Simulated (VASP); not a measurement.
Wanted: the native input for a VASP 6.6.1 run.

```yaml
Task: single point
Functional: LDA
Potentials_or_basis: VASP PAW LDA potentials, release 64 (Y_sv, Tl_d, O)
Cutoff: 520 eV
k_mesh: 9 × 9 × 9
Occupations: gaussian, width 0.05 eV
Spin: no spin polarisation
Dipole_correction: no
Further_INCAR_settings: ALGO = Normal; EDIFF = 1e-06; NBANDS = 26
```

The structure of YTlO2 lies in POSCAR:

```
YTlO2
1.0
    1.7562310296      1.0139604577      7.0693647495
   -1.7562310296      1.0139604577      7.0693647495
    0.0000000000     -2.0279209154      7.0693647495
Y Tl O
1 1 2
Direct
    0.5000000000      0.5000000000      0.5000000000
    0.0000000000      0.0000000000      0.0000000000
    0.7756830000      0.7756830000      0.7756830000
    0.2243170000      0.2243170000      0.2243170000
```

This cell differs from its parent crystal: strain +0.0875 x Voigt [0, 0, 1, 0, 0, 0].

The input as run:

INCAR

```
SYSTEM = YTlO2
PREC = Accurate
ENCUT = 520
EDIFF = 1E-6
ISMEAR = 0
SIGMA = 0.05
LREAL = .FALSE.
LASPH = .TRUE.
NELM = 100
ALGO = Normal
ISIF = 2
LWAVE = .FALSE.
LCHARG = .FALSE.
NBANDS = 26
```

KPOINTS

```
Automatic mesh
0
G
  9 9 9
  0 0 0
```

Potentials or basis: VASP PAW LDA potentials, release 64 (Y_sv, Tl_d, O).

Run with:

```console
$ cat potpaw_LDA.64/Y_sv/POTCAR potpaw_LDA.64/Tl_d/POTCAR potpaw_LDA.64/O/POTCAR > POTCAR
$ mpirun -np 1 vasp_std > vasp.out
```

It gave:

| Quantity | Value |
| --- | --- |
| Pressure | -13.0 GPa |
| Largest force | 0.955 eV/Å |
| Band gap on the k mesh | 1.33 eV (least direct gap 1.62 eV) |

Caveat: the cell differs from its parent crystal (strain +0.0875 x Voigt [0, 0, 1, 0, 0, 0]); the stress differs along the axes, from -18 to -11 GPa; spin-orbit coupling is left out, which moves the levels of the heavy elements.

Wall time 5.5 min on 1 thread of Intel(R) Xeon(R) 6975P-C (Granite Rapids), with other jobs on the host, peak memory 0.46 GiB.
